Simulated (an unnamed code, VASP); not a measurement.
**CdI2: VASP beside the unnamed code**

```
Cd I
1.0
     4.24836    0.00000    0.00000
    -2.12418    3.67918    0.00000
     0.00000    0.00000    6.88442
Cd I
1 2
Direct
  0.00000 0.00000 0.00000
  0.33333 0.66667 0.24956
  0.66667 0.33333 0.75044
```

Alike in both runs: task single point; functional LDA; k mesh 12 × 12 × 4; no spin polarisation.

|  | VASP | unnamed code |
| --- | --- | --- |
| version | VASP 6.6.1 | unnamed code |
| potentials or method | VASP PAW LDA potentials, release 64 (Cd, I) | plane waves, PAW |
| plane-wave cutoff (eV) | 500 | 420 |
| occupations | gaussian, width 0.01 eV | fixed |
| valence electrons in the cell | 26 | 54 |

```csv
,VASP,unnamed code,unnamed code less VASP
gap on the k mesh at the Fermi level (eV),2.19,2.18,-0.009
pressure (GPa),-1.9,-2.1,-0.16
rms of the force components (eV/Å),0.114,0.128,+0.0148
```

LDA's correlation is that of Perdew and Zunger in VASP and of Perdew and Wang (1992) in the unnamed code. Atom by atom the forces differ by 0.015 eV/Å (rms over components). VASP's potentials hold 26 valence electrons a cell and the unnamed code's 54, so a difference there can come from the potentials and not from the codes.

Spin-orbit coupling is off throughout.

How long it took:

- unnamed code: 17 s of wall time on 2 threads of an Arm Neoverse N1, started by `dft run input.yaml --threads 2 --pin off --max-ram 2211MiB --backend cpu --events-out ev --progress --plain --runs-dir out`.

Each time is that of a single run on a shared host, so it is rough. A time includes anything else that the run computed. The unnamed code was a development build. These times show the scale of the cost.
